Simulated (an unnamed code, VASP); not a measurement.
# BeF3: VASP beside the unnamed code

```
Be F
1.0
     3.38528    1.95449    3.17573
    -3.38528    1.95449    3.17573
     0.00000   -3.90898    3.17573
Be F
2 6
Direct
  0.31446 0.31446 0.31446
  0.68554 0.68554 0.68554
  0.80253 0.42426 0.80253
  0.80253 0.80253 0.42426
  0.42426 0.80253 0.80253
  0.19747 0.57574 0.19747
  0.57574 0.19747 0.19747
  0.19747 0.19747 0.57574
```

Alike in both runs: functional PBE; k mesh 6 × 6 × 6; occupations gaussian, width 0.1 eV; collinear spin.

The unnamed code relaxed the structure, and its values are those at the end. VASP's run is a single point on that final structure, the one shown.

```csv
,VASP,unnamed code
version,VASP 6.6.1,unnamed code
potentials or method,"VASP PAW PBE potentials, release 64 (Be, F)","scalar-relativistic, plane waves, PAW"
plane-wave cutoff (eV),520,420
valence electrons in the cell,46,46
```

```csv
,VASP,unnamed code,unnamed code less VASP
gap on the k mesh at the Fermi level (eV),none,none,-
pressure (GPa),0.1,0.2,+0.13
rms of the force components (eV/Å),0.038,0.014,-0.0239
net moment per atom (μB),0.25,0.25,0.000
size of the moment on the site where the two differ most (μB),0.31,0.27,-0.036
```

Site moments also hang on the region over which each program counts them. A gap of «none» marks a metal or a gap that the smearing closes.

Run times:

|  | VASP | unnamed code |
| --- | --- | --- |
| wall time | not given | 5.7 min |
| run on | 1 core | 1 thread |
| processor | Intel Xeon Platinum 8259CL (Skylake/Cascade Lake) | Arm Neoverse V1 |
| launch command | `mpirun -np 1 vasp_std > vasp.out` | `dft run input.yaml --threads 1 --pin off --max-ram 2560MiB --backend cpu --events-out ev --progress --plain --runs-dir out` |

Each run was timed once on a shared host, so it is rough. The unnamed code's time covers its whole relaxation, of 24 steps. The unnamed code was a development build.
